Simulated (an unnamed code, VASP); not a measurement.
Two plane-wave programs on TiAl

```xyz
2
Lattice="2.8098 0.0000 0.0000 0.0000 2.8098 0.0000 0.0000 0.0000 4.0658" Properties=species:S:1:pos:R:3 pbc="T T T"
Ti    1.4049    1.4049    2.0329
Al    0.0000    0.0000    0.0000
```

Alike in both runs: task single point; functional r2SCAN; k mesh 18 × 18 × 14; occupations gaussian, width 0.1 eV; no spin polarisation.

```csv
,VASP,unnamed code
version,VASP 6.6.1,unnamed code
potentials or method,"VASP PAW PBE potentials, release 64 (Ti_sv, Al)","scalar-relativistic, plane waves, PAW"
plane-wave cutoff (eV),520,500
valence electrons in the cell,15,15
```

VASP gave:

| Quantity | Value |
| --- | --- |
| gap on the k mesh at the Fermi level (eV) | none |
| pressure (GPa) | 0.2 |

Problem. What did the unnamed code give for the same quantities?

Solution. gap on the k mesh at the Fermi level (eV): none; pressure (GPa): 0.1.

VASP's potentials were made for PBE, not for r2SCAN. A gap of «none» marks a metal or a gap that the smearing closes. The functional is the same, so the differences come from potentials, cutoffs and numerics.

How long it took:

- unnamed code: 21 s of wall time on 1 thread of an Arm Neoverse V2, started by `dft run input.yaml --threads 1 --pin off --max-ram 2560MiB --backend cpu --events-out ev --progress --plain --runs-dir out`.

Each time is that of a single run on a host shared with other jobs, which can slow it. A run may also have computed things that aren't shown. The unnamed code was a development build. These times show the scale of the cost.
